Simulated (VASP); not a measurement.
## TiSi2: single point with PBE

Crystal: TiSi2.

```xyz
6
Lattice="2.3865 4.1180 0.0000 2.3865 -4.1180 0.0000 -2.3865 0.0000 -4.2615" Properties=species:S:1:pos:R:3 pbc="T T T"
Ti    1.1932    2.0590   -2.1307
Ti    2.3865    0.0000    0.0000
Si    1.1932   -3.4344   -2.1307
Si    1.1932   -0.6836   -2.1307
Si    2.3865   -2.7426    0.0000
Si    2.3865    2.7426    0.0000
```

| Quantity | Value |
| --- | --- |
| Program | VASP 6.6.1 |
| Task | single point |
| Functional | PBE |
| Potentials or basis | VASP PAW PBE potentials, release 64 (Ti_sv, Si) |
| Cutoff | 520 eV |
| k mesh | 10 × 10 × 10 |
| Occupations | gaussian, width 0.05 eV |
| Spin | no spin polarisation |

The largest force is 0.187 eV/Å.

Forces on the atoms (eV/Å):
```
Ti   0.000  0.000  0.000
Ti   0.000  0.000  0.000
Si   0.000  0.187  0.000
Si   0.000 -0.187  0.000
Si   0.000 -0.187  0.000
Si   0.000  0.187  0.000
```

Levels at points of the mesh, in eV from the Fermi level:
```
           k point  band 18  band 19  band 20  band 21  band 22  band 23
(0.00, 0.00, 0.00)    -1.79    -1.58    -1.36    -0.82     2.09     3.29
(0.50, 0.00, 0.00)    -0.97     0.06     0.28     1.15     1.46     1.89
(0.50, 0.50, 0.00)    -2.27    -0.74    -0.74     1.36     1.36     3.37
(0.00, 0.00, 0.50)    -1.46    -0.91    -0.91     0.92     0.92     3.32
(0.50, 0.50, 0.50)    -1.14    -0.54    -0.54     1.03     1.03     2.39
```

It took 12 min on 1 thread of Intel Xeon 8259CL, on a shared host, peak memory 0.45 GiB.

Caveat: the cell carries a net charge on a neutralising background, which shifts energy and pressure; the cell is charged against a uniform background, so pressure and absolute levels hang on convention.
